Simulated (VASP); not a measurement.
Crystal: Zr2Cl.

```xyz
6
Lattice="4.9856 0.0000 0.0000 0.0000 4.9856 0.0000 0.0000 0.0000 4.9856" Properties=species:S:1:pos:R:3 pbc="T T T"
Zr    1.2464    1.2464    1.2464
Zr    1.2464    3.7392    3.7392
Zr    3.7392    3.7392    1.2464
Zr    3.7392    1.2464    3.7392
Cl    0.0000    0.0000    0.0000
Cl    2.4928    2.4928    2.4928
```

The cell was generated, and may not be a known phase.

| Property | Result |
| --- | --- |
| Program | VASP 6.6.1 |
| Task | relaxation of cell and atoms |
| Functional | PBE |
| Potentials or basis | VASP PAW PBE potentials, release 64 (Zr_sv, Cl) |
| Cutoff | 500 eV |
| k mesh | 3 × 3 × 3 |
| Occupations | gaussian, width 0.2 eV |
| Spin | no spin polarisation |

At the start: pressure 35.1 GPa; volume 20.65 Å³/atom.

Question: How do energy, volume and symmetry change on relaxing?

Answer: Over 4 steps the energy falls by 542.0 meV/atom and the volume is 26.98 Å³/atom (+30.6 %); space group Pn-3m (No. 224, to 0.1 Å) before and after.

The path:
```tsv
step	energy change (eV)	largest force (eV/Å)	pressure (GPa)	volume (Å³)
1	0.0000	0.0000	35.09	123.92
2	-0.0639	0.0000	-11.87	224.02
3	-3.2436	0.0000	-1.15	163.66
4	-3.2519	0.0000	-0.34	161.87
```

Final structure:
```
Zr Cl
1.0
     5.44986    0.00000    0.00000
     0.00000    5.44986    0.00000
     0.00000    0.00000    5.44986
Zr Cl
4 2
Cartesian
  1.3625 1.3625 1.3625
  1.3625 4.0874 4.0874
  4.0874 4.0874 1.3625
  4.0874 1.3625 4.0874
  0.0000 0.0000 0.0000
  2.7249 2.7249 2.7249
```

Caveat: the k points lie up to 0.38 Å⁻¹ apart in the final cell, too coarse for converged energies and pressures of a metal; the volume moved by over 15 % at a fixed basis, so the end points are rough.

The PBE cell relaxation behind this (6 atoms in its input) took 64 s of wall time on one MPI rank of Intel Xeon (Emerald Rapids). Launch command: `mpirun -np 1 vasp_std > vasp.out`. The host was shared, so the time is rough.
